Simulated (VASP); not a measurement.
# TlBi (Pm-3m) in VASP: further runs

TlBi is run at these levels: LDA; tasks: single point.

Everything below comes from runs of VASP 6.6.1. Logs are shortened: lines on timing, memory, paths and dates and some standing lists are left out, and cuts for length are marked.

**1. The cell of the first run**

It takes space group Pm-3m (No. 221, cubic). Conventional cell: a = 4.331 Å, b = 4.331 Å, c = 4.331 Å, α = 90.00°, β = 90.00°, γ = 90.00°. Within 4.9 Å of Tl (site symmetry m-3m) lie 8 Bi at 3.75 Å and 6 Tl at 4.33 Å. Within 4.9 Å of Bi (site symmetry m-3m) lie 8 Tl at 3.75 Å and 6 Bi at 4.33 Å.

**2. Single point, LDA**

Contents of INCAR:

```
PREC = Accurate
ENCUT = 500
EDIFF = 1E-6
ISMEAR = 0
SIGMA = 0.05
LREAL = F
LASPH = T
NELM = 120
ALGO = Normal
ISIF = 2
LWAVE = F
LCHARG = F
NBANDS = 21
GGA_COMPAT = F
```

Contents of KPOINTS:

```
regular mesh
0
Gamma
  4 4 4
```

Contents of POSCAR:

```
TlBi
1.0
    4.3306799138      0.0000000000      0.0000000000
    0.0000000000      4.3306799138      0.0000000000
    0.0000000000      0.0000000000      4.3306799138
Tl Bi
1 1
Direct
    0.0000000000      0.0000000000      0.0000000000
    0.5000000000      0.5000000000      0.5000000000
```

Potentials or basis: VASP PAW LDA potentials, release 64 (Tl_d, Bi_d).

The run is started by

```console
$ cat potpaw_LDA.64/Tl_d/POTCAR potpaw_LDA.64/Bi_d/POTCAR > POTCAR
$ mpirun -np 1 vasp_std > vasp.out
```

OUTCAR:

```text
PREC = Accurate
   ENCUT = 500
   EDIFF = 1E-6
   ISMEAR = 0
   LREAL = F
   LASPH = T
   NELM = 120
   ISIF = 2

 ion  position               nearest neighbor table
   1  0.000  0.000  0.000-   2 3.75   2 3.75   2 3.75   2 3.75   2 3.75   2 3.75   2 3.75   2 3.75

   2  0.500  0.500  0.500-   1 3.75   1 3.75   1 3.75   1 3.75   1 3.75   1 3.75   1 3.75   1 3.75

  LATTYP: Found a simple cubic cell.
 ALAT       =     4.3306799138

  Lattice vectors:

 A1 = (   4.3306799138,   0.0000000000,   0.0000000000)
 A2 = (   0.0000000000,   4.3306799138,   0.0000000000)
 A3 = (   0.0000000000,   0.0000000000,   4.3306799138)

Analysis of symmetry for initial positions (statically):
=====================================================================
 Subroutine PRICEL returns:
 Original cell was already a primitive cell.

 Routine SETGRP: Setting up the symmetry group for a
 simple cubic supercell.

 Subroutine GETGRP returns: Found 48 space group operations
 (whereof 48 operations were pure point group operations)
 out of a pool of 48 trial point group operations.

The static configuration has the point symmetry O_h .

Analysis of symmetry for dynamics (positions and initial velocities):
=====================================================================
 Subroutine PRICEL returns:
 Original cell was already a primitive cell.

 Routine SETGRP: Setting up the symmetry group for a
 simple cubic supercell.

 Subroutine GETGRP returns: Found 48 space group operations
 (whereof 48 operations were pure point group operations)
 out of a pool of 48 trial point group operations.

The dynamic configuration has the point symmetry O_h .

 Subroutine INISYM returns: Found 48 space group operations
 (whereof 48 operations are pure point group operations),
 and found     1 'primitive' translations

----------------------------------------------------------------------------------------

                                     Primitive cell

  volume of cell :      81.2210

  direct lattice vectors                    reciprocal lattice vectors
     4.330679914  0.000000000  0.000000000     0.230910624  0.000000000  0.000000000
     0.000000000  4.330679914  0.000000000     0.000000000  0.230910624  0.000000000
     0.000000000  0.000000000  4.330679914     0.000000000  0.000000000  0.230910624

[... 62 lines left out ...]
   ISPIN  =      1    spin polarized calculation?
   LNONCOLLINEAR =      F non collinear calculations
   LSORBIT =      F    spin-orbit coupling
   LASPH  =      T    aspherical Exc in radial PAW
   ENCUT  =  500.0 eV  36.75 Ry    6.06 a.u.   7.90  7.90  7.90*2*pi/ulx,y,z
   NELM   =    120;   NELMIN=  2; NELMDL= -5     # of ELM steps
   EDIFF  = 0.1E-05   stopping-criterion for ELM
   LREAL  =      F    real-space projection
   EDIFFG = 0.1E-04   stopping-criterion for IOM
   NSW    =      0    number of steps for IOM
   IBRION =     -1    ionic relax: 0-MD 1-quasi-New 2-CG
   NFREE  =      0    steps in history (QN), initial steepest desc. (CG)
   ISIF   =      2    stress and relaxation
   ISYM   =      2    0-nonsym 1-usesym 2-fastsym
   POTIM  = 0.5000    time-step for ionic-motion
   TEBEG  =    0.0;   TEEND  =   0.0 temperature during run
   PSTRESS=    0.0 pullay stress
   NELECT =      28.0000    total number of electrons
   NUPDOWN=      -1.0000    fix difference up-down
   EMIN   =  10.00;   EMAX   =-10.00  energy-range for DOS
   EFERMI =   0.00;   METHOD = LEGACY
   ISMEAR =     0;   SIGMA  =   0.05  broadening in eV -4-tet -1-fermi 0-gaus
   EFERMI_NEDOS =   21; number of points for ismear=-14 and -15
   IALGO  =     38    algorithm
   IMIX   =      4    mixing-type and parameters
     AMIX     =   0.40;   BMIX     =  1.00
     AMIX_MAG =   1.60;   BMIX_MAG =  1.00
  volume/ion in A,a.u.               =      40.61       274.05
  Fermi-wavevector in a.u.,A,eV,Ry     =   1.147902  2.169220 17.928107  1.317679
  Thomas-Fermi vector in A             =   2.284579
   LORBIT       =      0    0 simple, 1 ext, 2 COOP (PROOUT), +10 PAW based schemes
   GGA     = CA    functional components
   LHFCALC =     F    Hartree Fock is set to
   AEXX    =    0.0000 exact exchange contribution
   IVDW    =     0    specifies the selected vdW correction
   LEPSILON=     F    determine dielectric tensor
   LRPA    =     F    only Hartree local field effects (RPA)
 non-spin polarized calculation
 Gauss-broadening in eV      SIGMA  =   0.05
  energy-cutoff  :      500.00
  volume of cell :       81.22
 maximum number of plane-waves:      2103
 NGX is ok and might be reduce to    32

 number of electron      27.9999998 magnetization

 Free energy of the ion-electron system (eV)
  ---------------------------------------------------
  ext. energy  EPLUGINS =         0.00000000
  ---------------------------------------------------
  free energy    TOTEN  =        -6.61500657 eV

  energy without entropy =       -6.61146412  energy(sigma->0) =       -6.61323535

 E-fermi :   3.7864     XC(G=0):  -9.1043

 val. band max:        3.7863710257   @ k =   0.2500   0.2500   0.2500
 cond. band min:       4.0854948227   @ k =   0.2500   0.0000   0.0000
 fundamental gap:      0.2991237970
 Fermi energy:         3.7864181298

 k-point     1 :       0.0000    0.0000    0.0000
  band No.  band energies     occupation
      1     -18.7630      2.00000
      2     -18.7630      2.00000
      3     -18.7571      2.00000
      4     -18.7571      2.00000
      5     -18.7571      2.00000
      6      -7.3704      2.00000
[... 229 lines left out ...]
     20      16.7983      0.00000
     21      16.7983      0.00000

------------------------ aborting loop because EDIFF is reached ----------------------------------------

  FORCE on cell =-STRESS in cart. coord.  units (eV):
  Direction    XX          YY          ZZ          XY          YZ          ZX
  --------------------------------------------------------------------------------------
  -------------------------------------------------------------------------------------
  Total       -3.7992513     -3.7992513     -3.7992513     -0.0000000      0.0000000     -0.0000000
  in kB      -74.9446000    -74.9446000    -74.9446000     -0.0000000      0.0000000     -0.0000000
  external PRESSURE =     -74.9446000 kB  Pullay stress =       0.0000000 kB

 VOLUME and BASIS-vectors are now :
 -----------------------------------------------------------------------------
  energy-cutoff  :      500.00
  volume of cell :       81.22
      direct lattice vectors                 reciprocal lattice vectors
     4.330679914  0.000000000  0.000000000     0.230910624  0.000000000  0.000000000
     0.000000000  4.330679914  0.000000000     0.000000000  0.230910624  0.000000000
     0.000000000  0.000000000  4.330679914     0.000000000  0.000000000  0.230910624

 POSITION                                       TOTAL-FORCE (eV/Angst)
 -----------------------------------------------------------------------------------
      0.00000      0.00000      0.00000         0.000000      0.000000      0.000000
      2.16534      2.16534      2.16534         0.000000      0.000000      0.000000
 -----------------------------------------------------------------------------------
    total drift:                                0.000000      0.000000     -0.000000

  FREE ENERGIE OF THE ION-ELECTRON SYSTEM (eV)
  ---------------------------------------------------
  free  energy   TOTEN  =        -6.6150065715 eV

  energy  without entropy=       -6.6114641215  energy(sigma->0) =       -6.61323535
```

stdout:

```text
POSCAR found type information on POSCAR TlBi
 POSCAR found :  2 types and       2 ions
 scaLAPACK will be used
 LDA part: xc-table for (Slater(with rela. corr.)+CA(PZ))
 , standard interpolation
 POSCAR, INCAR and KPOINTS ok, starting setup
 FFT: planning ... GRIDC
 FFT: planning ... GRID_SOFT
 FFT: planning ... GRID
 WAVECAR not read
 entering main loop
```

It took 11 s on 1 thread of Intel Xeon (Emerald Rapids), shared host; peak memory 0.16 GiB.

What came out:

| Property | Result |
| --- | --- |
| Free energy | -6.6150 eV |
| Pressure | -7.5 GPa |
| Band gap on the k mesh | zero (bands 14 and 15 overlap by 2.11 eV) |

Levels at points of the mesh, in eV from the Fermi level:
| k point | band 11 | band 12 | band 13 | band 14 | band 15 | band 16 | band 17 | band 18 |
| --- | --- | --- | --- | --- | --- | --- | --- | --- |
| (0.00, 0.00, 0.00) | -10.89 | -5.15 | -0.17 | -0.17 | -0.17 | 4.82 | 4.82 | 5.91 |
| (0.50, 0.00, 0.00) | -10.34 | -6.32 | 0.42 | 1.03 | 1.03 | 1.03 | 3.49 | 3.49 |
| (0.50, 0.50, 0.00) | -9.80 | -5.24 | -2.65 | -2.65 | 1.37 | 4.41 | 4.53 | 4.53 |
| (0.50, 0.50, 0.50) | -9.72 | -4.63 | -1.08 | -1.08 | -1.08 | 0.58 | 0.58 | 0.58 |

Caveat: the k points lie up to 0.36 Å⁻¹ apart, too coarse for converged energies and pressures of a metal; spin-orbit coupling is left out, which moves the levels of the heavy elements.

[end of part 1 of 2]

The gap in the log of VASP goes by the Fermi energy; the results here count the filled bands.